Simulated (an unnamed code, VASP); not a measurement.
## One calculation of TiH4, two programs

```
Ti H
1.0
     2.91119    0.00000    0.00000
    -1.45560    2.52117    0.00000
     0.00000    0.00000    4.41875
Ti H
1 4
Direct
  0.00000 0.00000 0.50000
  0.00000 0.00000 0.89710
  0.00000 0.00000 0.10290
  0.33333 0.66667 0.00000
  0.66667 0.33333 0.00000
```

Alike in both runs: functional PBE; k mesh 12 × 12 × 10; occupations gaussian, width 0.1 eV; no spin polarisation.

The unnamed code relaxed the structure, and its values are those at the end. VASP's run is a single point on that final structure, the one shown.

|  | VASP | unnamed code |
| --- | --- | --- |
| version | VASP 6.6.1 | unnamed code |
| potentials or method | VASP PAW PBE potentials, release 64 (Ti_sv, H) | scalar-relativistic, plane waves, PAW |
| plane-wave cutoff (eV) | 520 | 420 |
| valence electrons in the cell | 16 | 16 |

|  | VASP | unnamed code | unnamed code less VASP |
| --- | --- | --- | --- |
| gap on the k mesh at the Fermi level (eV) | none | none | - |
| pressure (GPa) | -0.3 | 0.0 | +0.29 |

A gap of «none» marks a metal or a gap that the smearing closes.

Time and hardware:

|  | unnamed code | VASP |
| --- | --- | --- |
| wall time | 19 s | not given |
| run on | 1 thread | 1 core |
| processor | Arm Neoverse V2 | Intel Xeon 8259CL |
| launch command | `dft run input.yaml --threads 1 --pin off --max-ram 2048MiB --backend cpu --events-out ev --progress --plain --runs-dir out` | `mpirun -np 1 vasp_std > vasp.out` |

Each run was timed once on a host shared with other jobs, which can slow it. The unnamed code's time covers its whole relaxation, of 7 steps. The unnamed code was a development build. These times show the scale of the cost.
